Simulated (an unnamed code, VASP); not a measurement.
**MoSeO in VASP and in the unnamed code**

File POSCAR:

```
MoSeO
1.0
    2.9354095190      0.0000000000      0.0000000000
   -1.4677047595      2.6480616812      0.0000000000
    0.0000000000      0.0000000000     30.1549739584
Mo O Se
1 1 1
Direct
    0.3347251994      0.6694503989      0.3056779460
    0.6651772330      0.3303544660      0.3429059043
    0.6667642342      0.3335284684      0.2467908244
```

INCAR.step1

```
SYSTEM = MoSeO
ALGO = Normal
DIPOL = 0.5 0.5 0.298
EDIFF = 1E-4
ENCUT = 520
GGA = PE
IDIPOL = 3
ISMEAR = 0
LASPH = .TRUE.
LCHARG = .FALSE.
LDIPOL = .TRUE.
LREAL = .FALSE.
LWAVE = .TRUE.
NBANDS = 20
NELM = 60
PREC = Accurate
SIGMA = 0.01
```

Contents of INCAR.step2:

```
SYSTEM = MoSeO
ALGO = Normal
DIPOL = 0.5 0.5 0.298
EDIFF = 1E-6
ENCUT = 520
IDIPOL = 3
ISIF = 2
ISMEAR = 0
ISTART = 1
LASPH = .TRUE.
LCHARG = .FALSE.
LDIPOL = .TRUE.
LMIXTAU = .TRUE.
LREAL = .FALSE.
LWAVE = .FALSE.
METAGGA = R2SCAN
NBANDS = 20
NELM = 60
PREC = Accurate
SIGMA = 0.01
```

The input KPOINTS:

```
k-points
0
G
  12 12 1
  0 0 0
```

Input for the unnamed code:

```yaml
crystal:
  lattice:
    - [2.935409519, 0.0, 0.0]
    - [-1.4677047595, 2.6480616812, 0.0]
    - [0.0, 0.0, 30.1549739584]
  atoms:
    - { symbol: Mo, position: [0.3347251994, 0.6694503989, 0.305677946] }
    - { symbol: O, position: [0.665177233, 0.330354466, 0.3429059043] }
    - { symbol: Se, position: [0.6667642342, 0.3335284684, 0.2467908244] }
  periodic: [true, true, false]
kpoints:
  mp_grid: { grid: [12, 12, 1] }
  band_path:
    path:
      - [0.0, 0.0, 0.0]
      - [0.5, 0.0, 0.0]
      - [0.3333333333, 0.3333333333, 0.0]
      - [0.322917, 0.338542, 0.0]
    npoints: 1
hamiltonian:
  xc: r2scan
scf:
  occupations: { method: fixed }
  n_extra_bands: 4
output:
  forces: true
  stress: true
  eigenvalues: true
  write_density: true
  write_potential: true
  elf: true
  volumetric_format: npy
```

Change from the starting cell: uniaxial_x strain -4.0%.

Alike in both runs: task single point; functional r2SCAN; k mesh 12 × 12 × 1; no spin polarisation.

|  | VASP | unnamed code |
| --- | --- | --- |
| version | VASP 6.6.1 | unnamed code |
| potentials or method | VASP PAW PBE potentials, release 64 (Mo_sv, O, Se) | plane waves, PAW |
| plane-wave cutoff (eV) | 520 | 500 |
| occupations | gaussian, width 0.01 eV | fixed |
| valence electrons in the cell | 26 | 36 |

```csv
,VASP,unnamed code,unnamed code less VASP
gap on the k mesh at the Fermi level (eV),1.22,1.21,-0.005
rms of the force components (eV/Å),0.034,0.000,-0.0342
```

VASP's potentials were made for PBE, not for r2SCAN. Atom by atom the forces differ by 0.034 eV/Å (rms over components). VASP's potentials hold 26 valence electrons a cell and the unnamed code's 36, so a difference there can come from the potentials and not from the codes. The unnamed code's warnings: xc potential rough in thin density.

Time and hardware:

- unnamed code: 8.3 s of wall time on 4 threads of an AMD EPYC 9R45 (Zen 5), started by `dft run input.yaml --threads 4 --pin off --max-ram 5529MiB --backend cpu --events-out ev --progress --plain --runs-dir out`.

Each time is that of a single run on a host shared with other jobs, which can slow it. A time includes anything else that the run computed. The unnamed code was a development build. These times show the scale of the cost.
